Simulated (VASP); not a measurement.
Write the native input for VASP 6.6.1 that does the following.

```
Task                   : single point
Functional             : PBE
Potentials or basis    : VASP PAW PBE potentials, release 64 (Yb, Be)
Cutoff                 : 520 eV
k mesh                 : 4 × 4 × 4
Occupations            : gaussian, width 0.1 eV
Spin                   : collinear spin, ferromagnetic start
Starting moments       : [1.0, 0.0, 0.0, 0.0, 0.0, 0.0] μB
Dipole correction      : no
Further INCAR settings : ALGO = Normal; EDIFF = 1e-07; NBANDS = 30
```

The structure of YbBe5 lies in POSCAR:

```
YbBe5
1.0
    0.0000000000      3.2617392890      3.2617392890
    3.2617392890      0.0000000000      3.2617392890
    3.2617392890      3.2617392890      0.0000000000
Yb Be
1 5
Direct
    0.0000000000      0.0000000000      0.0000000000
    0.7500000000      0.7500000000      0.7500000000
    0.3766888795      0.3766888795      0.8699333614
    0.3766888795      0.8699333614      0.3766888795
    0.3766888795      0.3766888795      0.3766888795
    0.8699333614      0.3766888795      0.3766888795
```

One way to write it, as run:

INCAR

```
SYSTEM = YbBe5
  ALGO = Normal
  EDIFF = 1E-7
  ENCUT = 520
  GGA = PE
  ISIF = 2
  ISMEAR = 0
  ISPIN = 2
  LASPH = .True.
  LCHARG = .False.
  LMAXMIX = 6
  LORBIT = 11
  LREAL = .False.
  LWAVE = .False.
  MAGMOM = 1 0 0 0 0 0
  NBANDS = 30
  NELM = 150
  PREC = Accurate
  SIGMA = 0.1
```

KPOINTS

```
k-points
0
Gamma
  4 4 4
  0 0 0
```

Potentials or basis: VASP PAW PBE potentials, release 64 (Yb, Be).

Launch:

```console
$ cat potpaw_PBE.64/Yb/POTCAR potpaw_PBE.64/Be/POTCAR > POTCAR
$ mpirun -np 1 vasp_std > vasp.out
```

Results of the run:

```json
{
  "Pressure": "0.1 GPa",
  "Largest force": "0.183 eV/Å",
  "Band gap on the k mesh": "zero (filled and empty bands overlap)",
  "Net moment": "0.00 μB per cell",
  "Valence electrons inside the program's atomic spheres": "Yb 22.45; Be 0.83, 1.04"
}
```

Caveat: the k points lie up to 0.42 Å⁻¹ apart; spin-orbit coupling is left out, which moves the levels of the heavy elements; without U or exact exchange the f levels are misplaced, which can close gaps and shift moments and volumes.

Run time: 4 min on 1 thread of Intel(R) Xeon(R) Platinum 8259CL CPU @ 2.50GHz (Skylake/Cascade Lake), with other jobs on the host, peak memory 0.26 GiB.
